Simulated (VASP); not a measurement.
# K3HO (Pm-3m) in VASP: further runs

K3HO is run at these levels: PBEsol; tasks: single point.

All numbers are computed with VASP 6.6.1; they aren't measurements. Logs are shortened: lines on timing, memory, paths and dates and some standing lists are left out, and cuts for length are marked.

## 1. The cell of the first run

Symmetry: Pm-3m, No. 221, cubic system. Conventional cell: a = 5.119 Å, b = 5.119 Å, c = 5.119 Å, α = 90.00°, β = 90.00°, γ = 90.00°. Within 4.8 Å of H (site symmetry m-3m) lie 12 K at 3.62 Å and 8 O at 4.43 Å. Within 3.4 Å of O (site symmetry m-3m) lie 6 K at 2.56 Å. K (site symmetry 4/mmm) has 2 O at 2.56 Å within 3.4 Å.

## 2. Single point, PBEsol

The input, INCAR:

```
PREC = Accurate
ENCUT = 600
EDIFF = 1E-6
ISMEAR = 0
SIGMA = 0.05
LREAL = False
LASPH = True
NELM = 120
ALGO = Normal
ISIF = 2
LWAVE = False
LCHARG = False
GGA = PS
NBANDS = 25
GGA_COMPAT = False
```

The input, KPOINTS:

```
regular mesh
0
Gamma
  4 4 4
```

The input, POSCAR:

```
K3HO
1.0
    5.1191634033      0.0000000000      0.0000000000
    0.0000000000      5.1191634033      0.0000000000
    0.0000000000      0.0000000000      5.1191634033
H O K
1 1 3
Direct
    0.0000000000      0.0000000000      0.0000000000
    0.5000000000      0.5000000000      0.5000000000
    0.5000000000      0.5000000000      0.0000000000
    0.5000000000      0.0000000000      0.5000000000
    0.0000000000      0.5000000000      0.5000000000
```

Potentials or basis: VASP PAW PBE potentials, release 64 (H, O, K_sv).

The run is started by

```bash
cat potpaw_PBE.64/H/POTCAR potpaw_PBE.64/O/POTCAR potpaw_PBE.64/K_sv/POTCAR > POTCAR
mpirun -np 1 vasp_std > vasp.out
```

OUTCAR:

```text
PREC = Accurate
   ENCUT = 600
   EDIFF = 1E-6
   ISMEAR = 0
   LREAL = False
   LASPH = True
   NELM = 120
   ISIF = 2
   GGA = PS

 ion  position               nearest neighbor table
   1  0.000  0.000  0.000-
   2  0.500  0.500  0.500-   3 2.56   4 2.56   5 2.56   3 2.56   4 2.56   5 2.56
   3  0.500  0.500  0.000-   2 2.56   2 2.56   5 3.62   4 3.62   4 3.62   5 3.62   4 3.62   4 3.62
                             5 3.62   5 3.62
   4  0.500  0.000  0.500-   2 2.56   2 2.56   5 3.62   3 3.62   3 3.62   3 3.62   5 3.62   3 3.62
                             5 3.62   5 3.62
   5  0.000  0.500  0.500-   2 2.56   2 2.56   4 3.62   3 3.62   4 3.62   3 3.62   3 3.62   4 3.62
                             3 3.62   4 3.62

  LATTYP: Found a simple cubic cell.
 ALAT       =     5.1191634033

  Lattice vectors:

 A1 = (   5.1191634033,   0.0000000000,   0.0000000000)
 A2 = (   0.0000000000,   5.1191634033,   0.0000000000)
 A3 = (   0.0000000000,   0.0000000000,   5.1191634033)

Analysis of symmetry for initial positions (statically):
=====================================================================
 Subroutine PRICEL returns:
 Original cell was already a primitive cell.

 Routine SETGRP: Setting up the symmetry group for a
 simple cubic supercell.

 Subroutine GETGRP returns: Found 48 space group operations
 (whereof 48 operations were pure point group operations)
 out of a pool of 48 trial point group operations.

The static configuration has the point symmetry O_h .

Analysis of symmetry for dynamics (positions and initial velocities):
=====================================================================
 Subroutine PRICEL returns:
 Original cell was already a primitive cell.

 Routine SETGRP: Setting up the symmetry group for a
 simple cubic supercell.

 Subroutine GETGRP returns: Found 48 space group operations
 (whereof 48 operations were pure point group operations)
 out of a pool of 48 trial point group operations.

The dynamic configuration has the point symmetry O_h .

 Subroutine INISYM returns: Found 48 space group operations
 (whereof 48 operations are pure point group operations),
 and found     1 'primitive' translations

----------------------------------------------------------------------------------------

                                     Primitive cell

  volume of cell :     134.1519

  direct lattice vectors                    reciprocal lattice vectors
[... 80 lines left out ...]
   EDIFFG = 0.1E-04   stopping-criterion for IOM
   NSW    =      0    number of steps for IOM
   IBRION =     -1    ionic relax: 0-MD 1-quasi-New 2-CG
   NFREE  =      0    steps in history (QN), initial steepest desc. (CG)
   ISIF   =      2    stress and relaxation
   ISYM   =      2    0-nonsym 1-usesym 2-fastsym
   POTIM  = 0.5000    time-step for ionic-motion
   TEBEG  =    0.0;   TEEND  =   0.0 temperature during run
   PSTRESS=    0.0 pullay stress
   NELECT =      34.0000    total number of electrons
   NUPDOWN=      -1.0000    fix difference up-down
   EMIN   =  10.00;   EMAX   =-10.00  energy-range for DOS
   EFERMI =   0.00;   METHOD = LEGACY
   ISMEAR =     0;   SIGMA  =   0.05  broadening in eV -4-tet -1-fermi 0-gaus
   EFERMI_NEDOS =   21; number of points for ismear=-14 and -15
   IALGO  =     38    algorithm
   IMIX   =      4    mixing-type and parameters
     AMIX     =   0.40;   BMIX     =  1.00
     AMIX_MAG =   1.60;   BMIX_MAG =  1.00
  volume/ion in A,a.u.               =      26.83       181.06
  Fermi-wavevector in a.u.,A,eV,Ry     =   1.036022  1.957797 14.603688  1.073341
  Thomas-Fermi vector in A             =   2.170393
   LORBIT       =      0    0 simple, 1 ext, 2 COOP (PROOUT), +10 PAW based schemes
   GGA     = PS    functional components
   LHFCALC =     F    Hartree Fock is set to
   AEXX    =    0.0000 exact exchange contribution
   IVDW    =     0    specifies the selected vdW correction
   LEPSILON=     F    determine dielectric tensor
   LRPA    =     F    only Hartree local field effects (RPA)
 non-spin polarized calculation
 Gauss-broadening in eV      SIGMA  =   0.05
  energy-cutoff  :      600.00
  volume of cell :      134.15
 maximum number of plane-waves:      4500
 NGX is ok and might be reduce to    42
   NGX = 21   NGY = 21   NGZ = 21

 number of electron      33.9999996 magnetization

 Free energy of the ion-electron system (eV)
  ---------------------------------------------------
  ext. energy  EPLUGINS =         0.00000000
  ---------------------------------------------------
  free energy    TOTEN  =       -15.04404422 eV

  energy without entropy =      -15.04404422  energy(sigma->0) =      -15.04404422

 E-fermi :   0.0942     XC(G=0):  -7.3102

 val. band max:       -0.2158708293   @ k =   0.0000   0.0000   0.0000
 cond. band min:       1.4080162038   @ k =   0.5000   0.0000   0.0000
 fundamental gap:      1.6238870331
 Fermi energy:         0.0942155815

 k-point     1 :       0.0000    0.0000    0.0000
  band No.  band energies     occupation
      1     -30.0945      2.00000
      2     -29.9780      2.00000
      3     -29.9780      2.00000
      4     -14.8422      2.00000
      5     -13.9237      2.00000
      6     -13.9237      2.00000
[... 269 lines left out ...]
     24       5.5139      0.00000
     25       6.5008      0.00000

------------------------ aborting loop because EDIFF is reached ----------------------------------------

  FORCE on cell =-STRESS in cart. coord.  units (eV):
  Direction    XX          YY          ZZ          XY          YZ          ZX
  --------------------------------------------------------------------------------------
  -------------------------------------------------------------------------------------
  Total        0.0435269      0.0435269      0.0435269     -0.0000000      0.0000000      0.0000000
  in kB        0.5198425      0.5198425      0.5198425     -0.0000000      0.0000000      0.0000000
  external PRESSURE =       0.5198425 kB  Pullay stress =       0.0000000 kB

 VOLUME and BASIS-vectors are now :
 -----------------------------------------------------------------------------
  energy-cutoff  :      600.00
  volume of cell :      134.15
      direct lattice vectors                 reciprocal lattice vectors
     5.119163403  0.000000000  0.000000000     0.195344419  0.000000000  0.000000000
     0.000000000  5.119163403  0.000000000     0.000000000  0.195344419  0.000000000
     0.000000000  0.000000000  5.119163403     0.000000000  0.000000000  0.195344419

 POSITION                                       TOTAL-FORCE (eV/Angst)
 -----------------------------------------------------------------------------------
      0.00000      0.00000      0.00000         0.000000      0.000000      0.000000
      2.55958      2.55958      2.55958         0.000000      0.000000      0.000000
      2.55958      2.55958      0.00000         0.000000      0.000000      0.000000
      2.55958      0.00000      2.55958         0.000000      0.000000      0.000000
      0.00000      2.55958      2.55958         0.000000      0.000000      0.000000
 -----------------------------------------------------------------------------------
    total drift:                                0.000000     -0.000000      0.000000

  FREE ENERGIE OF THE ION-ELECTRON SYSTEM (eV)
  ---------------------------------------------------
  free  energy   TOTEN  =       -15.0440442203 eV

  energy  without entropy=      -15.0440442203  energy(sigma->0) =      -15.04404422
```

Wall time 85 s (1 thread of Intel Xeon (Emerald Rapids), shared host); peak memory 0.25 GiB.

What came out:

```yaml
Free_energy: -15.0440 eV
Pressure: 0.1 GPa
Band_gap_on_the_k_mesh: 1.62 eV (least direct gap 1.72 eV)
```

Caveat: the PAW data sets were made with another functional, which shifts forces and pressure a little.

## 3. Single point, PBEsol

This run uses another cell than the first one, of 33.54 Å³/atom.

The input, INCAR:

```
  PREC = Accurate
  ENCUT = 600
  EDIFF = 1E-6
  ISMEAR = 0
  SIGMA = 0.05
  LREAL = F
  LASPH = T
  NELM = 120
  ALGO = Normal
  ISIF = 2
  LWAVE = F
  LCHARG = F
  GGA = PS
  NBANDS = 25
  GGA_COMPAT = F
```

KPOINTS is that of step 2.

Changes to POSCAR since step 2:

```diff
@@ -2,5 +2,5 @@
 1.0
-    5.1191634033      0.0000000000      0.0000000000
-    0.0000000000      5.1191634033      0.0000000000
-    0.0000000000      0.0000000000      5.1191634033
+    5.5144516100      0.0000000000      0.0000000000
+    0.0000000000      5.5144516100      0.0000000000
+    0.0000000000      0.0000000000      5.5144516100
 H O K
```

Potentials or basis: VASP PAW PBE potentials, release 64 (H, O, K_sv).

The run is started by

```bash
cat potpaw_PBE.64/H/POTCAR potpaw_PBE.64/O/POTCAR potpaw_PBE.64/K_sv/POTCAR > POTCAR
mpirun -np 1 vasp_std > vasp.out
```

OUTCAR:

```text
PREC = Accurate
   ENCUT = 600
   EDIFF = 1E-6
   ISMEAR = 0
   LREAL = F
   LASPH = T
   NELM = 120
   ISIF = 2
   GGA = PS

 ion  position               nearest neighbor table
   1  0.000  0.000  0.000-
   2  0.500  0.500  0.500-   3 2.76   4 2.76   5 2.76   3 2.76   4 2.76   5 2.76
   3  0.500  0.500  0.000-   2 2.76   2 2.76
   4  0.500  0.000  0.500-   2 2.76   2 2.76
   5  0.000  0.500  0.500-   2 2.76   2 2.76

  LATTYP: Found a simple cubic cell.
 ALAT       =     5.5144516100

  Lattice vectors:

 A1 = (   5.5144516100,   0.0000000000,   0.0000000000)
 A2 = (   0.0000000000,   5.5144516100,   0.0000000000)
 A3 = (   0.0000000000,   0.0000000000,   5.5144516100)

Analysis of symmetry for initial positions (statically):
=====================================================================
 Subroutine PRICEL returns:
 Original cell was already a primitive cell.

 Routine SETGRP: Setting up the symmetry group for a
 simple cubic supercell.

 Subroutine GETGRP returns: Found 48 space group operations
 (whereof 48 operations were pure point group operations)
 out of a pool of 48 trial point group operations.

The static configuration has the point symmetry O_h .

Analysis of symmetry for dynamics (positions and initial velocities):
=====================================================================
 Subroutine PRICEL returns:
 Original cell was already a primitive cell.

 Routine SETGRP: Setting up the symmetry group for a
 simple cubic supercell.

 Subroutine GETGRP returns: Found 48 space group operations
 (whereof 48 operations were pure point group operations)
 out of a pool of 48 trial point group operations.

The dynamic configuration has the point symmetry O_h .
[... 105 lines left out ...]
   ISMEAR =     0;   SIGMA  =   0.05  broadening in eV -4-tet -1-fermi 0-gaus
   EFERMI_NEDOS =   21; number of points for ismear=-14 and -15
   IALGO  =     38    algorithm
   IMIX   =      4    mixing-type and parameters
     AMIX     =   0.40;   BMIX     =  1.00
     AMIX_MAG =   1.60;   BMIX_MAG =  1.00
  volume/ion in A,a.u.               =      33.54       226.33
  Fermi-wavevector in a.u.,A,eV,Ry     =   0.961757  1.817458 12.585076  0.924977
  Thomas-Fermi vector in A             =   2.091157
   LORBIT       =      0    0 simple, 1 ext, 2 COOP (PROOUT), +10 PAW based schemes
   GGA     = PS    functional components
   LHFCALC =     F    Hartree Fock is set to
   AEXX    =    0.0000 exact exchange contribution
   IVDW    =     0    specifies the selected vdW correction
   LEPSILON=     F    determine dielectric tensor
   LRPA    =     F    only Hartree local field effects (RPA)
 non-spin polarized calculation
 Gauss-broadening in eV      SIGMA  =   0.05
  energy-cutoff  :      600.00
  volume of cell :      167.69
 maximum number of plane-waves:      5628
 NGX is ok and might be reduce to    48
   NGX = 23   NGY = 23   NGZ = 23

 number of electron      34.0000002 magnetization

 Free energy of the ion-electron system (eV)
  ---------------------------------------------------
  ext. energy  EPLUGINS =         0.00000000
  ---------------------------------------------------
  free energy    TOTEN  =       -14.70620206 eV

  energy without entropy =      -14.70620206  energy(sigma->0) =      -14.70620206

 E-fermi :  -0.6456     XC(G=0):  -6.5492

 val. band max:       -0.8900401325   @ k =   0.0000   0.0000   0.0000
 cond. band min:       0.6635630217   @ k =   0.5000   0.0000   0.0000
 fundamental gap:      1.5536031542
 Fermi energy:        -0.6455575158

 k-point     1 :       0.0000    0.0000    0.0000
  band No.  band energies     occupation
      1     -30.9879      2.00000
      2     -30.9413      2.00000
      3     -30.9413      2.00000
      4     -15.2037      2.00000
      5     -14.7054      2.00000
      6     -14.7054      2.00000
[... 269 lines left out ...]
     24       4.4870      0.00000
     25       5.5490      0.00000

------------------------ aborting loop because EDIFF is reached ----------------------------------------

  FORCE on cell =-STRESS in cart. coord.  units (eV):
  Direction    XX          YY          ZZ          XY          YZ          ZX
  --------------------------------------------------------------------------------------
  -------------------------------------------------------------------------------------
  Total       -2.8840421     -2.8840421     -2.8840421      0.0000000     -0.0000000     -0.0000000
  in kB      -27.5553026    -27.5553026    -27.5553026      0.0000000     -0.0000000     -0.0000000
  external PRESSURE =     -27.5553026 kB  Pullay stress =       0.0000000 kB

 VOLUME and BASIS-vectors are now :
 -----------------------------------------------------------------------------
  energy-cutoff  :      600.00
  volume of cell :      167.69
      direct lattice vectors                 reciprocal lattice vectors
     5.514451610  0.000000000  0.000000000     0.181341695  0.000000000  0.000000000
     0.000000000  5.514451610  0.000000000     0.000000000  0.181341695  0.000000000
     0.000000000  0.000000000  5.514451610     0.000000000  0.000000000  0.181341695

 POSITION                                       TOTAL-FORCE (eV/Angst)
 -----------------------------------------------------------------------------------
      0.00000      0.00000      0.00000         0.000000      0.000000      0.000000
      2.75723      2.75723      2.75723         0.000000      0.000000      0.000000
      2.75723      2.75723      0.00000         0.000000      0.000000      0.000000
      2.75723      0.00000      2.75723         0.000000      0.000000      0.000000
      0.00000      2.75723      2.75723         0.000000      0.000000      0.000000
 -----------------------------------------------------------------------------------
    total drift:                                0.000000     -0.000000     -0.000000

  FREE ENERGIE OF THE ION-ELECTRON SYSTEM (eV)
  ---------------------------------------------------
  free  energy   TOTEN  =       -14.7062020564 eV

  energy  without entropy=      -14.7062020564  energy(sigma->0) =      -14.70620206
```

OSZICAR:

```text
N       E                     dE             d eps       ncg     rms          rms(c)
DAV:   1     0.274743971476E+03    0.27474E+03   -0.15855E+04   500   0.128E+03
DAV:   2     0.524140885155E+01   -0.26950E+03   -0.25479E+03   607   0.354E+02
DAV:   3    -0.193459978349E+02   -0.24587E+02   -0.24454E+02   758   0.871E+01
DAV:   4    -0.204040984792E+02   -0.10581E+01   -0.10570E+01   703   0.162E+01
DAV:   5    -0.204478759606E+02   -0.43777E-01   -0.43775E-01   735   0.281E+00    0.110E+01
DAV:   6    -0.152378279072E+02    0.52100E+01   -0.23844E+01   605   0.161E+01    0.726E+00
DAV:   7    -0.149205042668E+02    0.31732E+00   -0.21972E+00   536   0.600E+00    0.473E+00
DAV:   8    -0.146929308314E+02    0.22757E+00   -0.44646E-01   687   0.376E+00    0.134E+00
DAV:   9    -0.146996860402E+02   -0.67552E-02   -0.67797E-02   651   0.115E+00    0.460E-01
DAV:  10    -0.147054291113E+02   -0.57431E-02   -0.66578E-03   601   0.462E-01    0.206E-01
DAV:  11    -0.147061316935E+02   -0.70258E-03   -0.23744E-03   622   0.225E-01    0.911E-02
DAV:  12    -0.147061727711E+02   -0.41078E-04   -0.38482E-04   716   0.875E-02    0.454E-02
DAV:  13    -0.147061971987E+02   -0.24428E-04   -0.50896E-05   621   0.348E-02    0.117E-02
DAV:  14    -0.147062034051E+02   -0.62065E-05   -0.50565E-05   622   0.275E-02    0.107E-02
DAV:  15    -0.147062018184E+02    0.15867E-05   -0.12517E-05   662   0.143E-02    0.209E-03
DAV:  16    -0.147062020564E+02   -0.23800E-06   -0.67804E-07   475   0.357E-03
   1 F= -.14706202E+02 E0= -.14706202E+02  d E =-.553605E-13
```

stdout:

```text
POSCAR found type information on POSCAR H O K
 POSCAR found :  3 types and       5 ions
 scaLAPACK will be used
 -----------------------------------------------------------------------------
|                                                                             |
|                                                                             |
|     You enforced a specific xc type in the INCAR file but a different       |
|     I HOPE YOU KNOW WHAT YOU ARE DOING!                                     |
|                                                                             |
 -----------------------------------------------------------------------------

 LDA part: xc-table for (Slater+PW92), standard interpolation
 POSCAR, INCAR and KPOINTS ok, starting setup
 FFT: planning ... GRIDC
 FFT: planning ... GRID_SOFT
 FFT: planning ... GRID
 WAVECAR not read
 entering main loop
```

Wall time 51 s (1 thread of Intel Xeon 8481C, shared host); peak memory 0.33 GiB.

What came out:

- Free energy: -14.7062 eV
- Pressure: -2.8 GPa
- Band gap on the k mesh: 1.55 eV (least direct gap 1.61 eV)

Caveat: the PAW data sets were made with another functional, which shifts forces and pressure a little. A k mesh can miss the band edges.
